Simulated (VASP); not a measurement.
# SiGe3Pt (P4/mmm) in VASP: single point with PBE

Aim: the single point of SiGe3Pt with PBE.

Program: VASP 6.6.1. These are calculated values, not measurements. Logs are shortened: lines on timing, memory, paths and dates and some standing lists are left out, and cuts for length are marked.

### Step 1. The cell of the first run

It takes space group P4/mmm (No. 123, tetragonal). The conventional cell has a = 5.264 Å, b = 5.264 Å, c = 4.521 Å, α = 90.00°, β = 90.00°, γ = 90.00°. Si (site symmetry 4/mmm) has 2 Pt at 2.26 Å within 3.0 Å. Within 3.5 Å of Ge (site symmetry mmm) lie 2 Ge at 2.63 Å and 2 Pt at 2.63 Å and 4 Si at 3.47 Å. Ge (site symmetry 4/mmm) has 4 Ge at 2.63 Å within 3.5 Å. Pt (site symmetry 4/mmm) has 2 Si at 2.26 Å and 4 Ge at 2.63 Å within 3.0 Å.

The cell was generated, and may not be a known phase.

### Step 2. Single point, PBE

File INCAR:

```
  ALGO = Normal
  EDIFF = 1E-6
  ENCUT = 500
  GGA = PE
  GGA_COMPAT = False
  ISIF = 2
  ISMEAR = 0
  LASPH = True
  LCHARG = False
  LREAL = False
  LWAVE = False
  NBANDS = 36
  NELM = 120
  PREC = Accurate
  SIGMA = 0.2
```

File KPOINTS:

```
k-points
0
Gamma
  3 3 4
```

File POSCAR:

```
SiGe3Pt
1.0
    5.2644820487      0.0000000000      0.0000000000
    0.0000000000      5.2644820487      0.0000000000
    0.0000000000      0.0000000000      4.5214554299
Si Ge Pt
1 3 1
Direct
    0.0000000000      0.0000000000      0.5000000000
    0.0000000000      0.5000000000      0.0000000000
    0.5000000000      0.0000000000      0.0000000000
    0.5000000000      0.5000000000      0.0000000000
    0.0000000000      0.0000000000      0.0000000000
```

Potentials or basis: VASP PAW PBE potentials, release 64 (Si, Ge_d, Pt).

Launch:

```
$ cat potpaw_PBE.64/Si/POTCAR potpaw_PBE.64/Ge_d/POTCAR potpaw_PBE.64/Pt/POTCAR > POTCAR
$ mpirun -np 1 vasp_std > vasp.out
```

OUTCAR:

```text
EDIFF = 1E-6
   ENCUT = 500
   GGA = PE
   ISIF = 2
   ISMEAR = 0
   LASPH = True
   LREAL = False
   NELM = 120
   PREC = Accurate

 ion  position               nearest neighbor table
   1  0.000  0.000  0.500-   5 2.26   5 2.26
   2  0.000  0.500  0.000-   4 2.63   5 2.63   5 2.63   4 2.63
   3  0.500  0.000  0.000-   4 2.63   5 2.63   4 2.63   5 2.63
   4  0.500  0.500  0.000-   2 2.63   3 2.63   3 2.63   2 2.63
   5  0.000  0.000  0.000-   1 2.26   1 2.26   3 2.63   2 2.63   2 2.63   3 2.63

  LATTYP: Found a simple tetragonal cell.
 ALAT       =     5.2644820487
 C/A-ratio  =     0.8588604516

  Lattice vectors:

 A1 = (   5.2644820487,   0.0000000000,   0.0000000000)
 A2 = (   0.0000000000,   5.2644820487,   0.0000000000)
 A3 = (   0.0000000000,   0.0000000000,   4.5214554299)

Analysis of symmetry for initial positions (statically):
=====================================================================
 Subroutine PRICEL returns:
 Original cell was already a primitive cell.

 Routine SETGRP: Setting up the symmetry group for a
 simple tetragonal supercell.

 Subroutine GETGRP returns: Found 16 space group operations
 (whereof 16 operations were pure point group operations)
 out of a pool of 16 trial point group operations.

The static configuration has the point symmetry D_4h.

Analysis of symmetry for dynamics (positions and initial velocities):
=====================================================================
 Subroutine PRICEL returns:
 Original cell was already a primitive cell.

 Routine SETGRP: Setting up the symmetry group for a
 simple tetragonal supercell.

 Subroutine GETGRP returns: Found 16 space group operations
 (whereof 16 operations were pure point group operations)
 out of a pool of 16 trial point group operations.

The dynamic configuration has the point symmetry D_4h.

 Subroutine INISYM returns: Found 16 space group operations
 (whereof 16 operations are pure point group operations),
 and found     1 'primitive' translations

----------------------------------------------------------------------------------------

                                     Primitive cell

  volume of cell :     125.3111

  direct lattice vectors                    reciprocal lattice vectors
     5.264482049  0.000000000  0.000000000     0.189952210  0.000000000  0.000000000
     0.000000000  5.264482049  0.000000000     0.000000000  0.189952210  0.000000000
     0.000000000  0.000000000  4.521455430     0.000000000  0.000000000  0.221167723

  length of vectors
     5.264482049  5.264482049  4.521455430     0.189952210  0.189952210  0.221167723

  position of ions in fractional coordinates (direct lattice)
     0.000000000  0.000000000  0.500000000
     0.000000000  0.500000000  0.000000000
     0.500000000  0.000000000  0.000000000
     0.500000000  0.500000000  0.000000000
     0.000000000  0.000000000  0.000000000

  ion indices of the primitive-cell ions
   primitive index   ion index
                 1           1
                 2           2
                 3           3
                 4           4
                 5           5

----------------------------------------------------------------------------------------

 KPOINTS: k-points

Automatic generation of k-mesh.
 Grid dimensions read from file:
 generate k-points for:    3    3    4

 Generating k-lattice:

  Cartesian coordinates                     Fractional coordinates (reciprocal lattice)
     0.063317403  0.000000000  0.000000000     0.333333333  0.000000000  0.000000000
     0.000000000  0.063317403  0.000000000     0.000000000  0.333333333  0.000000000
     0.000000000  0.000000000  0.055291931     0.000000000  0.000000000  0.250000000

  Length of vectors
     0.063317403  0.063317403  0.055291931

  Shift w.r.t. Gamma in fractional coordinates (k-lattice)
     0.000000000  0.000000000  0.000000000

 Subroutine IBZKPT returns following result:
 ===========================================

 Found      9 irreducible k-points:

 Following reciprocal coordinates:
            Coordinates               Weight
  0.000000  0.000000  0.000000      1.000000
  0.333333  0.000000  0.000000      4.000000
  0.333333  0.333333  0.000000      4.000000
  0.000000  0.000000  0.250000      2.000000
  0.333333  0.000000  0.250000      8.000000
  0.333333  0.333333  0.250000      8.000000
  0.000000  0.000000  0.500000      1.000000
  0.333333  0.000000  0.500000      4.000000
  0.333333  0.333333  0.500000      4.000000
   k-points           NKPTS =      9   k-points in BZ     NKDIM =      9   number of bands    NBANDS=     36
   number of dos      NEDOS =    301   number of ions     NIONS =      5
   total plane-waves  NPLWV =  57600
   dimension x,y,z NGX =    40 NGY =   40 NGZ =   36
   dimension x,y,z NGXF=    80 NGYF=   80 NGZF=   72
   ions per type =               1   3   1
   NGX,Y,Z   is equivalent  to a cutoff of  12.63, 12.63, 13.24 a.u.
   NGXF,Y,Z  is equivalent  to a cutoff of  25.26, 25.26, 26.47 a.u.
 SYSTEM =  unknown system
   PREC   = accura    normal or accurate (medium, high low for compatibility)
   ISTART =      0    job   : 0-new  1-cont  2-samecut
   ICHARG =      2    charge: 1-file 2-atom 10-const
   ISPIN  =      1    spin polarized calculation?
   LNONCOLLINEAR =      F non collinear calculations
   LSORBIT =      F    spin-orbit coupling
   LASPH  =      T    aspherical Exc in radial PAW
   ENCUT  =  500.0 eV  36.75 Ry    6.06 a.u.   9.60  9.60  8.24*2*pi/ulx,y,z
   NELM   =    120;   NELMIN=  2; NELMDL= -5     # of ELM steps
   EDIFF  = 0.1E-05   stopping-criterion for ELM
   LREAL  =      F    real-space projection
   EDIFFG = 0.1E-04   stopping-criterion for IOM
   NSW    =      0    number of steps for IOM
   IBRION =     -1    ionic relax: 0-MD 1-quasi-New 2-CG
   NFREE  =      0    steps in history (QN), initial steepest desc. (CG)
   ISIF   =      2    stress and relaxation
   ISYM   =      2    0-nonsym 1-usesym 2-fastsym
   POTIM  = 0.5000    time-step for ionic-motion
   TEBEG  =    0.0;   TEEND  =   0.0 temperature during run
   PSTRESS=    0.0 pullay stress
   NELECT =      56.0000    total number of electrons
   NUPDOWN=      -1.0000    fix difference up-down
   EMIN   =  10.00;   EMAX   =-10.00  energy-range for DOS
   EFERMI =   0.00;   METHOD = LEGACY
   ISMEAR =     0;   SIGMA  =   0.20  broadening in eV -4-tet -1-fermi 0-gaus
   EFERMI_NEDOS =   21; number of points for ismear=-14 and -15
   IALGO  =     38    algorithm
   IMIX   =      4    mixing-type and parameters
     AMIX     =   0.40;   BMIX     =  1.00
     AMIX_MAG =   1.60;   BMIX_MAG =  1.00
  volume/ion in A,a.u.               =      25.06       169.13
  Fermi-wavevector in a.u.,A,eV,Ry     =   1.251625  2.365229 21.314422  1.566566
  Thomas-Fermi vector in A             =   2.385564
   LORBIT       =      0    0 simple, 1 ext, 2 COOP (PROOUT), +10 PAW based schemes
   GGA     = PE    functional components
   LHFCALC =     F    Hartree Fock is set to
   AEXX    =    0.0000 exact exchange contribution
   IVDW    =     0    specifies the selected vdW correction
   LEPSILON=     F    determine dielectric tensor
   LRPA    =     F    only Hartree local field effects (RPA)
 non-spin polarized calculation
 Gauss-broadening in eV      SIGMA  =   0.20
  energy-cutoff  :      500.00
  volume of cell :      125.31
 maximum number of plane-waves:      3212
 NGX is ok and might be reduce to    40

 number of electron      55.9999999 magnetization

 Free energy of the ion-electron system (eV)
  ---------------------------------------------------
  ext. energy  EPLUGINS =         0.00000000
  ---------------------------------------------------
  free energy    TOTEN  =       -22.43362179 eV

  energy without entropy =      -22.33451594  energy(sigma->0) =      -22.38406887

 E-fermi :   4.2063     XC(G=0):  -9.4804

 val. band max:        4.1805978730   @ k =   0.0000   0.0000   0.5000
 cond. band min:       4.2759078483   @ k =   0.3333   0.0000   0.2500
 fundamental gap:      0.0953099753
 Fermi energy:         4.2062875142

 k-point     1 :       0.0000    0.0000    0.0000
  band No.  band energies     occupation
      1     -20.5339      2.00000
      2     -20.5144      2.00000
      3     -20.4539      2.00000
      4     -20.4539      2.00000
      5     -20.4262      2.00000
      6     -20.4242      2.00000
[... 28 lines left out ...]
     35       8.8731      0.00000
     36       9.9440      0.00000

 k-point     2 :       0.3333    0.0000    0.0000
  band No.  band energies     occupation
      1     -20.5235      2.00000
      2     -20.4726      2.00000
      3     -20.4534      2.00000
      4     -20.4308      2.00000
      5     -20.4236      2.00000
      6     -20.4201      2.00000
[... 28 lines left out ...]
     35       8.8806      0.00000
     36       9.5010      0.00000

 k-point     3 :       0.3333    0.3333    0.0000
  band No.  band energies     occupation
      1     -20.4734      2.00000
      2     -20.4705      2.00000
      3     -20.4308      2.00000
      4     -20.4293      2.00000
      5     -20.4252      2.00000
      6     -20.4119      2.00000
[... 28 lines left out ...]
     35       8.6310      0.00000
     36       9.3480      0.00000
[... 157 lines left out ...]
 k-point     8 :       0.3333    0.0000    0.5000
  band No.  band energies     occupation
      1     -20.5231      2.00000
      2     -20.4718      2.00000
      3     -20.4538      2.00000
      4     -20.4311      2.00000
      5     -20.4230      2.00000
      6     -20.4196      2.00000
[... 28 lines left out ...]
     35       9.3606      0.00000
     36       9.5921      0.00000

 k-point     9 :       0.3333    0.3333    0.5000
  band No.  band energies     occupation
      1     -20.4725      2.00000
      2     -20.4700      2.00000
      3     -20.4312      2.00000
      4     -20.4296      2.00000
      5     -20.4245      2.00000
      6     -20.4123      2.00000
[... 28 lines left out ...]
     35       9.4322      0.00000
     36      10.3178      0.00000

------------------------ aborting loop because EDIFF is reached ----------------------------------------

  FORCE on cell =-STRESS in cart. coord.  units (eV):
  Direction    XX          YY          ZZ          XY          YZ          ZX
  --------------------------------------------------------------------------------------
  -------------------------------------------------------------------------------------
  Total       -0.0686400     -0.0686400      0.0948770      0.0000000      0.0000000      0.0000000
  in kB       -0.8776032     -0.8776032      1.2130590      0.0000000      0.0000000      0.0000000
  external PRESSURE =      -0.1807158 kB  Pullay stress =       0.0000000 kB

 VOLUME and BASIS-vectors are now :
 -----------------------------------------------------------------------------
  energy-cutoff  :      500.00
  volume of cell :      125.31
      direct lattice vectors                 reciprocal lattice vectors
     5.264482049  0.000000000  0.000000000     0.189952210  0.000000000  0.000000000
     0.000000000  5.264482049  0.000000000     0.000000000  0.189952210  0.000000000
     0.000000000  0.000000000  4.521455430     0.000000000  0.000000000  0.221167723

 POSITION                                       TOTAL-FORCE (eV/Angst)
 -----------------------------------------------------------------------------------
      0.00000      0.00000      2.26073         0.000000      0.000000      0.000000
      0.00000      2.63224      0.00000         0.000000      0.000000      0.000000
      2.63224      0.00000      0.00000         0.000000      0.000000      0.000000
      2.63224      2.63224      0.00000         0.000000      0.000000      0.000000
      0.00000      0.00000      0.00000         0.000000      0.000000      0.000000
 -----------------------------------------------------------------------------------
    total drift:                               -0.000000      0.000000     -0.000000

  FREE ENERGIE OF THE ION-ELECTRON SYSTEM (eV)
  ---------------------------------------------------
  free  energy   TOTEN  =       -22.4336217913 eV

  energy  without entropy=      -22.3345159444  energy(sigma->0) =      -22.38406887
```

Run time: 32 s. Hardware: 1 thread of Intel Xeon 8481C, shared host; peak memory 0.24 GiB.

Results:

```
Free energy            : -22.4336 eV
Pressure               : 0.0 GPa
Band gap on the k mesh : zero (bands 28 and 29 overlap by 0.65 eV)
```

Stress tensor (GPa, compression positive):
```
-0.09  0.00  0.00
 0.00 -0.09  0.00
 0.00  0.00  0.12
```

Levels at points of the mesh, in eV from the Fermi level:
```tsv
k point	band 25	band 26	band 27	band 28	band 29	band 30	band 31	band 32
(0.00, 0.00, 0.00)	-2.35	-1.85	-0.90	-0.90	-0.57	0.88	1.72	1.98
(0.00, 0.00, 0.50)	-3.39	-1.77	-1.76	-0.03	0.19	0.19	0.97	1.76
```

Caveat: the k points lie up to 0.40 Å⁻¹ apart, too coarse for converged energies and pressures of a metal; spin-orbit coupling is left out, which moves the levels of the heavy elements.

The gap in the log of VASP goes by the Fermi energy; the results here count the filled bands.